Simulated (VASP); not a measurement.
# Co (Fd-3m) in VASP: a series of runs

The runs below take Co through single point, with BLYP.

Everything below comes from runs of VASP 6.6.1. Logs are shortened: lines on timing, memory, paths and dates and some standing lists are left out, and cuts for length are marked.

### Step 1. The cell of the first run

Symmetry: Fd-3m, No. 227, cubic system. The conventional cell has a = 5.003 Å, b = 5.003 Å, c = 5.003 Å, α = 90.00°, β = 90.00°, γ = 90.00°. Within 2.9 Å of Co (site symmetry -43m) lie 4 Co at 2.17 Å.

### Step 2. Single point, BLYP

Contents of INCAR:

```
SYSTEM = Co
PREC     = Accurate       ! precision mode
ENCUT    = 520            ! plane-wave cutoff, eV
EDIFF    = 1E-6           ! SCF threshold, eV
ISMEAR   = -1             ! smearing method
SIGMA    = 0.1            ! smearing width, eV
LREAL    = .False.        ! projectors in reciprocal space
LASPH    = .True.         ! aspherical terms in the spheres
NELM     = 60             ! most SCF steps
ALGO     = Normal         ! electronic algorithm
ISIF     = 2              ! what is computed and relaxed
LWAVE    = .False.        ! write WAVECAR
LCHARG   = .False.        ! write CHGCAR
GGA      = B5             ! functional
ALDAX    = 1.0          
AGGAX    = 1.0          
AGGAC    = 1.0          
ALDAC    = 0.0          
NBANDS   = 16             ! bands
```

Contents of KPOINTS:

```
regular mesh
0
Gamma
  11 11 11
  0 0 0
```

Contents of POSCAR:

```
Co
1.0
    0.0000000000      2.5014464468      2.5014464468
    2.5014464468      0.0000000000      2.5014464468
    2.5014464468      2.5014464468      0.0000000000
Co
2
Direct
    0.1250000000      0.1250000000      0.1250000000
    0.8750000000      0.8750000000      0.8750000000
```

Potentials or basis: VASP PAW PBE potentials, release 64 (Co).

Started as:

```console
> cat potpaw_PBE.64/Co/POTCAR > POTCAR
> mpirun -np 1 vasp_std > vasp.out
```

OUTCAR:

```text
SYSTEM = Co
   PREC = Accurate
   ENCUT = 520
   EDIFF = 1E-6
   ISMEAR = -1
   LREAL = .False.
   LASPH = .True.
   NELM = 60
   ISIF = 2
   GGA = B5

 ion  position               nearest neighbor table
   1  0.125  0.125  0.125-   2 2.17   2 2.17   2 2.17   2 2.17
   2  0.875  0.875  0.875-   1 2.17   1 2.17   1 2.17   1 2.17

  LATTYP: Found a face centered cubic cell.
 ALAT       =     5.0028928936

  Lattice vectors:

 A1 = (   0.0000000000,   2.5014464468,   2.5014464468)
 A2 = (   2.5014464468,   0.0000000000,   2.5014464468)
 A3 = (   2.5014464468,   2.5014464468,   0.0000000000)

Analysis of symmetry for initial positions (statically):
=====================================================================
 Subroutine PRICEL returns:
 Original cell was already a primitive cell.

 Routine SETGRP: Setting up the symmetry group for a
 face centered cubic supercell.

 Subroutine GETGRP returns: Found 48 space group operations
 (whereof 12 operations were pure point group operations)
 out of a pool of 48 trial point group operations.

The static configuration has the point symmetry D_3d.
 The point group associated with its full space group is O_h .

Analysis of symmetry for dynamics (positions and initial velocities):
=====================================================================
 Subroutine PRICEL returns:
 Original cell was already a primitive cell.

 Routine SETGRP: Setting up the symmetry group for a
 face centered cubic supercell.

 Subroutine GETGRP returns: Found 48 space group operations
 (whereof 12 operations were pure point group operations)
 out of a pool of 48 trial point group operations.

The dynamic configuration has the point symmetry D_3d.
 The point group associated with its full space group is O_h .

 Subroutine INISYM returns: Found 48 space group operations
 (whereof 12 operations are pure point group operations),
 and found     1 'primitive' translations

----------------------------------------------------------------------------------------

                                     Primitive cell

  volume of cell :      31.3043

  direct lattice vectors                    reciprocal lattice vectors
     0.000000000  2.501446447  2.501446447    -0.199884351  0.199884351  0.199884351
     2.501446447  0.000000000  2.501446447     0.199884351 -0.199884351  0.199884351
     2.501446447  2.501446447  0.000000000     0.199884351  0.199884351 -0.199884351

  length of vectors
     3.537579491  3.537579491  3.537579491     0.346209852  0.346209852  0.346209852

  position of ions in fractional coordinates (direct lattice)
     0.125000000  0.125000000  0.125000000
     0.875000000  0.875000000  0.875000000

  ion indices of the primitive-cell ions
   primitive index   ion index
                 1           1
                 2           2

----------------------------------------------------------------------------------------

 KPOINTS: regular mesh

Automatic generation of k-mesh.
 Grid dimensions read from file:
 generate k-points for:   11   11   11

 Generating k-lattice:

  Cartesian coordinates                     Fractional coordinates (reciprocal lattice)
    -0.018171305  0.018171305  0.018171305     0.090909091  0.000000000  0.000000000
     0.018171305 -0.018171305  0.018171305     0.000000000  0.090909091  0.000000000
     0.018171305  0.018171305 -0.018171305     0.000000000  0.000000000  0.090909091

  Length of vectors
     0.031473623  0.031473623  0.031473623

  Shift w.r.t. Gamma in fractional coordinates (k-lattice)
     0.000000000  0.000000000  0.000000000

 Subroutine IBZKPT returns following result:
 ===========================================

 Found     56 irreducible k-points:

 Following reciprocal coordinates:
            Coordinates               Weight
  0.000000  0.000000  0.000000      1.000000
  0.090909  0.000000  0.000000      8.000000
  0.181818  0.000000  0.000000      8.000000
  0.272727  0.000000  0.000000      8.000000
  0.363636  0.000000  0.000000      8.000000
  0.454545  0.000000  0.000000      8.000000
[... 16 lines left out ...]
 -0.272727  0.181818  0.000000     24.000000
 -0.181818  0.181818  0.000000     12.000000
 [... further k-points ...]
   k-points           NKPTS =     56   k-points in BZ     NKDIM =     56   number of bands    NBANDS=     16
   number of dos      NEDOS =    301   number of ions     NIONS =      2
   total plane-waves  NPLWV =  21952
   dimension x,y,z NGX =    28 NGY =   28 NGZ =   28
   dimension x,y,z NGXF=    56 NGYF=   56 NGZF=   56
   ions per type =               2
   NGX,Y,Z   is equivalent  to a cutoff of  13.16, 13.16, 13.16 a.u.
   NGXF,Y,Z  is equivalent  to a cutoff of  26.32, 26.32, 26.32 a.u.
 SYSTEM =  Co
   PREC   = accura    normal or accurate (medium, high low for compatibility)
   ISTART =      0    job   : 0-new  1-cont  2-samecut
   ICHARG =      2    charge: 1-file 2-atom 10-const
   ISPIN  =      1    spin polarized calculation?
   LNONCOLLINEAR =      F non collinear calculations
   LSORBIT =      F    spin-orbit coupling
   LASPH  =      T    aspherical Exc in radial PAW
   ENCUT  =  520.0 eV  38.22 Ry    6.18 a.u.   6.58  6.58  6.58*2*pi/ulx,y,z
   NELM   =     60;   NELMIN=  2; NELMDL= -5     # of ELM steps
   EDIFF  = 0.1E-05   stopping-criterion for ELM
   LREAL  =      F    real-space projection
   EDIFFG = 0.1E-04   stopping-criterion for IOM
   NSW    =      0    number of steps for IOM
   IBRION =     -1    ionic relax: 0-MD 1-quasi-New 2-CG
   NFREE  =      0    steps in history (QN), initial steepest desc. (CG)
   ISIF   =      2    stress and relaxation
   ISYM   =      2    0-nonsym 1-usesym 2-fastsym
   POTIM  = 0.5000    time-step for ionic-motion
   TEBEG  =    0.0;   TEEND  =   0.0 temperature during run
   PSTRESS=    0.0 pullay stress
   NELECT =      18.0000    total number of electrons
   NUPDOWN=      -1.0000    fix difference up-down
   EMIN   =  10.00;   EMAX   =-10.00  energy-range for DOS
   EFERMI =   0.00;   METHOD = LEGACY
   ISMEAR =    -1;   SIGMA  =   0.10  broadening in eV -4-tet -1-fermi 0-gaus
   EFERMI_NEDOS =   21; number of points for ismear=-14 and -15
   IALGO  =     38    algorithm
   IMIX   =      4    mixing-type and parameters
     AMIX     =   0.40;   BMIX     =  1.00
     AMIX_MAG =   1.60;   BMIX_MAG =  1.00
  volume/ion in A,a.u.               =      15.65       105.63
  Fermi-wavevector in a.u.,A,eV,Ry     =   1.361333  2.572547 25.214701  1.853228
  Thomas-Fermi vector in A             =   2.487918
   LORBIT       =      0    0 simple, 1 ext, 2 COOP (PROOUT), +10 PAW based schemes
   GGA     = B5    functional components
   LHFCALC =     F    Hartree Fock is set to
   AEXX    =    0.0000 exact exchange contribution
   IVDW    =     0    specifies the selected vdW correction
   LEPSILON=     F    determine dielectric tensor
   LRPA    =     F    only Hartree local field effects (RPA)
 non-spin polarized calculation
  energy-cutoff  :      520.00
  volume of cell :       31.30
 maximum number of plane-waves:       869
   NGX = 13   NGY = 13   NGZ = 13

 number of electron      18.0000012 magnetization

 Free energy of the ion-electron system (eV)
  ---------------------------------------------------
  ext. energy  EPLUGINS =         0.00000000
  ---------------------------------------------------
  free energy    TOTEN  =       -10.18385480 eV

  energy without entropy =      -10.02898413  energy(sigma->0) =      -10.10641946

 E-fermi :   6.2239     XC(G=0): -10.4641

 val. band max:        6.1986778702   @ k =  -0.4545   0.3636   0.1818
 cond. band min:       6.2250987702   @ k =   0.4545   0.1818   0.0000
 fundamental gap:      0.0264209000
 Fermi energy:         6.2239250990

 k-point     1 :       0.0000    0.0000    0.0000
  band No.  band energies     occupation
      1      -0.2727      2.00000
      2       3.4028      2.00000
      3       3.4028      2.00000
      4       3.5540      2.00000
      5       3.5540      2.00000
      6       3.5540      2.00000
[... 8 lines left out ...]
     15      19.4083      0.00000
     16      19.4083      0.00000

 k-point     2 :       0.0909    0.0000    0.0000
  band No.  band energies     occupation
      1      -0.1164      2.00000
      2       3.3182      2.00000
      3       3.3182      2.00000
      4       3.5614      2.00000
      5       3.6740      2.00000
      6       3.6740      2.00000
[... 8 lines left out ...]
     15      20.3778      0.00000
     16      20.4819      0.00000

 k-point     3 :       0.1818    0.0000    0.0000
  band No.  band energies     occupation
      1       0.3404      2.00000
      2       3.2479      2.00000
      3       3.2479      2.00000
      4       3.5912      2.00000
      5       3.8207      2.00000
      6       3.8207      2.00000
[... 8 lines left out ...]
     15      20.0272      0.00000
     16      21.2771      0.00000

 k-point     4 :       0.2727    0.0000    0.0000
  band No.  band energies     occupation
      1       1.0517      2.00000
      2       3.2501      2.00000
      3       3.2501      2.00000
      4       3.6525      2.00000
      5       3.8688      2.00000
      6       3.8688      2.00000
[... 8 lines left out ...]
     15      19.5664      0.00000
     16      20.6992      0.00000

 k-point     5 :       0.3636    0.0000    0.0000
  band No.  band energies     occupation
      1       1.8992      2.00000
      2       3.3262      2.00000
      3       3.3262      2.00000
      4       3.6858      2.00000
      5       3.7885      2.00000
      6       3.7885      2.00000
[... 8 lines left out ...]
     15      19.2151      0.00000
     16      20.0886      0.00000

 k-point     6 :       0.4545    0.0000    0.0000
  band No.  band energies     occupation
      1       2.6041      2.00000
      2       3.4625      2.00000
      3       3.4625      2.00000
      4       3.5475      2.00000
      5       3.6317      2.00000
      6       3.6317      2.00000
[... 8 lines left out ...]
     15      19.0313      0.00000
     16      19.7655      0.00000

 k-point     7 :       0.0909    0.0909    0.0000
  band No.  band energies     occupation
      1      -0.0639      2.00000
      2       3.1975      2.00000
      3       3.4677      2.00000
      4       3.5677      2.00000
      5       3.5677      2.00000
      6       3.7743      2.00000
[... 8 lines left out ...]
     15      18.7719      0.00000
     16      20.9369      0.00000

 k-point     8 :       0.1818    0.0909    0.0000
  band No.  band energies     occupation
      1       0.2938      2.00000
      2       3.0973      2.00000
      3       3.4351      2.00000
      4       3.5852      2.00000
      5       3.6917      2.00000
      6       3.9234      2.00000
[... 8 lines left out ...]
     15      19.1727      0.00000
     16      19.9022      0.00000

 k-point     9 :       0.2727    0.0909    0.0000
  band No.  band energies     occupation
      1       0.9233      2.00000
      2       3.0643      2.00000
      3       3.4272      2.00000
      4       3.6204      2.00000
      5       3.7715      2.00000
      6       4.0251      2.00000
[... 8 lines left out ...]
     15      18.6215      0.00000
     16      20.8896      0.00000
[... 172 lines left out ...]
 k-point    19 :       0.3636    0.1818    0.0000
  band No.  band energies     occupation
      1       1.8206      2.00000
      2       2.9011      2.00000
      3       3.5940      2.00000
      4       3.6011      2.00000
      5       3.8365      2.00000
      6       4.1490      2.00000
[... 8 lines left out ...]
     15      17.4442      0.00000
     16      20.1403      0.00000

 k-point    20 :       0.4545    0.1818    0.0000
  band No.  band energies     occupation
      1       2.5661      2.00000
      2       2.9453      2.00000
      3       3.5479      2.00000
      4       3.5517      2.00000
      5       3.8812      2.00000
      6       4.0899      2.00000
[... 8 lines left out ...]
     15      17.3887      0.00000
     16      21.9248      0.00000

 k-point    21 :      -0.4545    0.1818    0.0000
  band No.  band energies     occupation
      1       2.9346      2.00000
      2       3.0643      2.00000
      3       3.4096      2.00000
      4       3.4845      2.00000
      5       3.9933      2.00000
      6       4.0008      2.00000
[... 8 lines left out ...]
     15      17.5312      0.00000
     16      21.9605      0.00000

 k-point    22 :      -0.3636    0.1818    0.0000
  band No.  band energies     occupation
      1       2.6615      2.00000
      2       3.2526      2.00000
      3       3.3036      2.00000
      4       3.4894      2.00000
      5       3.8610      2.00000
      6       4.1452      2.00000
[... 8 lines left out ...]
     15      17.8735      0.00000
     16      21.5446      0.00000

 k-point    23 :      -0.2727    0.1818    0.0000
  band No.  band energies     occupation
      1       2.0299      2.00000
      2       3.1334      2.00000
      3       3.4213      2.00000
      4       3.5089      2.00000
      5       3.7825      2.00000
      6       4.2276      2.00000
[... 8 lines left out ...]
     15      18.4242      0.00000
     16      21.3399      0.00000

 k-point    24 :      -0.1818    0.1818    0.0000
  band No.  band energies     occupation
      1       1.2856      2.00000
      2       3.0851      2.00000
      3       3.4322      2.00000
      4       3.5310      2.00000
      5       3.7858      2.00000
      6       4.1585      2.00000
[... 8 lines left out ...]
     15      19.1732      0.00000
     16      21.0249      0.00000

 [... further k-points ...]
[... 5 lines left out ...]
  --------------------------------------------------------------------------------------
  -------------------------------------------------------------------------------------
  Total       -0.0738165     -0.0738165     -0.0738165      0.0000000      0.0000000      0.0000000
  in kB       -3.7779865     -3.7779865     -3.7779865      0.0000000      0.0000000      0.0000000
  external PRESSURE =      -3.7779865 kB  Pullay stress =       0.0000000 kB

 VOLUME and BASIS-vectors are now :
 -----------------------------------------------------------------------------
  energy-cutoff  :      520.00
  volume of cell :       31.30
      direct lattice vectors                 reciprocal lattice vectors
     0.000000000  2.501446447  2.501446447    -0.199884351  0.199884351  0.199884351
     2.501446447  0.000000000  2.501446447     0.199884351 -0.199884351  0.199884351
     2.501446447  2.501446447  0.000000000     0.199884351  0.199884351 -0.199884351

 POSITION                                       TOTAL-FORCE (eV/Angst)
 -----------------------------------------------------------------------------------
      0.62536      0.62536      0.62536         0.000000      0.000000      0.000000
      4.37753      4.37753      4.37753        -0.000000     -0.000000     -0.000000
 -----------------------------------------------------------------------------------
    total drift:                                0.000000      0.000000     -0.000000

  FREE ENERGIE OF THE ION-ELECTRON SYSTEM (eV)
  ---------------------------------------------------
  free  energy   TOTEN  =       -10.1838548009 eV

  energy  without entropy=      -10.0289841263  energy(sigma->0) =      -10.10641946
```

It took 26 s on 1 thread of Intel Xeon 6975P-C, shared host; peak memory 0.17 GiB.

Results:

* Free energy: -10.1839 eV
* Pressure: -0.4 GPa
* Band gap on the k mesh: zero (band 9 reaches 6.62 eV, above the bottom of band 10 at 5.97 eV)

Caveat: the PAW data sets were made with another functional, which shifts forces and pressure a little; the run has no spin polarisation. Spin polarisation is off, so any magnetic state and its effect on volume and gap are missing.

[end of part 1 of 3]
